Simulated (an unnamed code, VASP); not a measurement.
# Two plane-wave programs on Y2CF2

```xyz
5
Lattice="3.6401 0.0000 0.0000 -1.8200 3.1524 0.0000 0.0000 0.0000 6.3939" Properties=species:S:1:pos:R:3 pbc="T T T"
Y     0.0000    2.1016    1.3513
Y     1.8200    1.0508    5.0426
C     0.0000    0.0000    0.0000
F     0.0000    2.1016    3.9364
F     1.8200    1.0508    2.4575
```

Alike in both runs: functional PBE; dispersion D3(BJ); k mesh 9 × 9 × 4; occupations gaussian, width 0.02 eV; no spin polarisation.

The unnamed code relaxed the structure, and its values are those at the end. VASP's run is a single point on that final structure, the one shown.

|  | VASP | unnamed code |
| --- | --- | --- |
| version | VASP 6.6.1 | unnamed code |
| potentials or method | VASP PAW PBE potentials, release 64 (Y_sv, C, F) | scalar-relativistic, plane waves, PAW |
| plane-wave cutoff (eV) | 520 | 420 |
| valence electrons in the cell | 40 | 40 |

VASP gave:

| Property | Result |
| --- | --- |
| gap on the k mesh at the Fermi level (eV) | 1.17 |
| least direct gap on the mesh (eV) | 1.32 |
| pressure (GPa) | -0.2 |
| rms of the force components (eV/Å) | 0.003 |

Q: Which values does the unnamed code return?

A: gap on the k mesh at the Fermi level (eV): 1.18; least direct gap on the mesh (eV): 1.33; pressure (GPa): 0.0; rms of the force components (eV/Å): 0.000.

Run times:

- unnamed code: 26 s of wall time on 2 threads of an Arm Neoverse V1, started by `dft run input.yaml --threads 2 --pin off --max-ram 5120MiB --backend cpu --events-out ev --progress --plain --runs-dir out`.

Each time is that of a single run on a host shared with other jobs, which can slow it. The unnamed code's time covers its whole relaxation, of 10 steps. The unnamed code was a development build. These times show the scale of the cost.
